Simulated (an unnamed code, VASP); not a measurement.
**One calculation of Hf3SiO8, two programs**

INCAR

```
ALGO = Normal ; EDIFF = 1E-6
ENCUT = 520 ; GGA = PE
ISIF = 2 ; ISMEAR = 0
LASPH = True ; LCHARG = False
LREAL = False ; LWAVE = False
NBANDS = 53 ; NELM = 80
PREC = Accurate ; SIGMA = 0.1
```

File KPOINTS:

```
k-points
0
Gamma
  6 6 6
```

POSCAR

```
Hf3SiO8
1.0
   -2.6365257000      2.6365257000      5.2730514100
    2.6365257000     -2.6365257000      5.2730514100
    2.6365257000      2.6365257000     -5.2730514100
Hf Si O
3 1 8
Direct
    0.7500000000      0.2500000000      0.5000000000
    0.5000000000      0.5000000000      0.0000000000
    0.2500000000      0.7500000000      0.5000000000
    0.0000000000      0.0000000000      0.0000000000
    0.3750000000      0.3750000000      0.5000000000
    0.1250000000      0.6250000000      0.0000000000
    0.8750000000      0.8750000000      0.5000000000
    0.6250000000      0.1250000000      0.0000000000
    0.6250000000      0.6250000000      0.5000000000
    0.3750000000      0.8750000000      0.0000000000
    0.1250000000      0.1250000000      0.5000000000
    0.8750000000      0.3750000000      0.0000000000
```

Input for the unnamed code:

```yaml
crystal:
  lattice:
    - [-2.6365257, 2.6365257, 5.27305141]
    - [2.6365257, -2.6365257, 5.27305141]
    - [2.6365257, 2.6365257, -5.27305141]
  atoms:
    - { symbol: Hf, position: [0.75, 0.25, 0.5] }
    - { symbol: Hf, position: [0.5, 0.5, 0.0] }
    - { symbol: Hf, position: [0.25, 0.75, 0.5] }
    - { symbol: Si, position: [0.0, 0.0, 0.0] }
    - { symbol: O, position: [0.375, 0.375, 0.5] }
    - { symbol: O, position: [0.125, 0.625, 0.0] }
    - { symbol: O, position: [0.875, 0.875, 0.5] }
    - { symbol: O, position: [0.625, 0.125, 0.0] }
    - { symbol: O, position: [0.625, 0.625, 0.5] }
    - { symbol: O, position: [0.375, 0.875, 0.0] }
    - { symbol: O, position: [0.125, 0.125, 0.5] }
    - { symbol: O, position: [0.875, 0.375, 0.0] }
basis:
  ecutwfc: 420
kpoints:
  mp_grid: { grid: [6, 6, 6] }
hamiltonian:
  xc: pbe
scf:
  occupations: { method: gaussian, width: 0.1 }
  lower_state_search: "off"
output:
  forces: true
  stress: true
  eigenvalues: true
```

Alike in both runs: task single point; functional PBE; k mesh 6 × 6 × 6; occupations gaussian, width 0.1 eV; no spin polarisation.

|  | VASP | unnamed code |
| --- | --- | --- |
| version | VASP 6.6.1 | unnamed code |
| potentials or method | VASP PAW PBE potentials, release 64 (Hf_pv, Si, O) | scalar-relativistic, plane waves, PAW |
| plane-wave cutoff (eV) | 520 | 420 |
| valence electrons in the cell | 82 | 130 |

```csv
,VASP,unnamed code,unnamed code less VASP
gap on the k mesh at the Fermi level (eV),none,none,-
pressure (GPa),-27.2,-25.2,+2.00
"traceless stress, the component that is largest in VASP (GPa)",-0.10,-0.10,-0.002
rms of the force components (eV/Å),0.258,0.300,+0.0420
```

Atom by atom the forces differ by 0.043 eV/Å (rms over components). A gap of «none» marks a metal or a gap that the smearing closes. The functional is the same, so the differences come from potentials, cutoffs and numerics. VASP's potentials hold 82 valence electrons a cell and the unnamed code's 130, so a difference there can come from the potentials and not from the codes.

Spin-orbit coupling is off throughout.

Run times:

|  | unnamed code | VASP |
| --- | --- | --- |
| wall time | 11 s | not given |
| run on | 1 thread | 1 core |
| processor | Intel Xeon 6975P-C (Granite Rapids) | AMD EPYC 7R43 (Zen 3) |
| launch command | `dft run input.yaml --threads 1 --pin off --max-ram 2560MiB --backend cpu --events-out ev --progress --plain --runs-dir out` | `mpirun -np 1 vasp_std > vasp.out` |

Each run was timed once on a shared host, so it is rough. A time includes anything else that the run computed. The unnamed code was a development build.
